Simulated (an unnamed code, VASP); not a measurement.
Given: the input of a run of the unnamed code on HfN.

The input input.yaml:

```yaml
crystal:
  lattice:
    - [0.0, 2.2255097759, 2.2255097759]
    - [2.2255097759, 0.0, 2.2255097759]
    - [2.2255097759, 2.2255097759, 0.0]
  atoms:
    - { symbol: Hf, position: [0.0, 0.0, 0.0] }
    - { symbol: "N", position: [0.5, 0.5, 0.5] }
kpoints:
  mp_grid: { grid: [10, 10, 10] }
scf:
  occupations: { method: fermi_dirac, width: 0.05 }
hamiltonian:
  xc: lda
  pseudopotentials: { kind: all_electron, lapw: { basis_error: 0.001 } }
output:
  forces: true
  stress: true
  eigenvalues: true
```

Potentials or basis: all-electron LAPW, scalar-relativistic.

Command:

```bash
$ dft run input.yaml --threads 1 --pin off --max-ram 3072MiB --backend cpu --events-out ev --progress --plain --runs-dir out
```

Task: Set up the same calculation for VASP 6.6.1. Potentials there: VASP PAW LDA potentials, release 64 (Hf_pv, N).

Result: As run (the cutoff follows the program's own potentials):

File INCAR:

```
PREC = Accurate
ENCUT = 600
EDIFF = 1E-6
ISMEAR = -1
SIGMA = 0.05
LREAL = False
LASPH = True
NELM = 120
ALGO = Normal
ISIF = 2
LWAVE = False
LCHARG = False
GGA = CA
NBANDS = 14
GGA_COMPAT = False
```

File KPOINTS:

```
regular mesh
0
Gamma
  10 10 10
```

POSCAR

```
HfN
1.0
    0.0000000000      2.2255097759      2.2255097759
    2.2255097759      0.0000000000      2.2255097759
    2.2255097759      2.2255097759      0.0000000000
Hf N
1 1
Direct
    0.0000000000      0.0000000000      0.0000000000
    0.5000000000      0.5000000000      0.5000000000
```

Potentials or basis: VASP PAW LDA potentials, release 64 (Hf_pv, N).

Command:

```sh
$ cat potpaw_LDA.64/Hf_pv/POTCAR potpaw_LDA.64/N/POTCAR > POTCAR
$ mpirun -np 1 vasp_std > vasp.out
```

Both were run:

|  | VASP | unnamed code | unnamed code less VASP |
| --- | --- | --- | --- |
| gap on the k mesh at the Fermi level (eV) | none | none | - |
| pressure (GPa) | 2.3 | 3.7 | +1.37 |

LDA's correlation is that of Perdew and Zunger in VASP and of Perdew and Wang (1992) in the unnamed code. A gap of «none» marks a metal or a gap that the smearing closes. The unnamed code ran all-electron here, and VASP with PAW potentials.

Neither program's run includes spin-orbit coupling.

Time and hardware:

- unnamed code: 11 s of wall time on 1 thread of an AMD EPYC 7R13 (Zen 3), started by `dft run input.yaml --threads 1 --pin off --max-ram 3072MiB --backend cpu --events-out ev --progress --plain --runs-dir out`.

Each run was timed once on a shared host, so it is rough. A run may also have computed things that aren't shown. The unnamed code was a development build. These times show the scale of the cost.
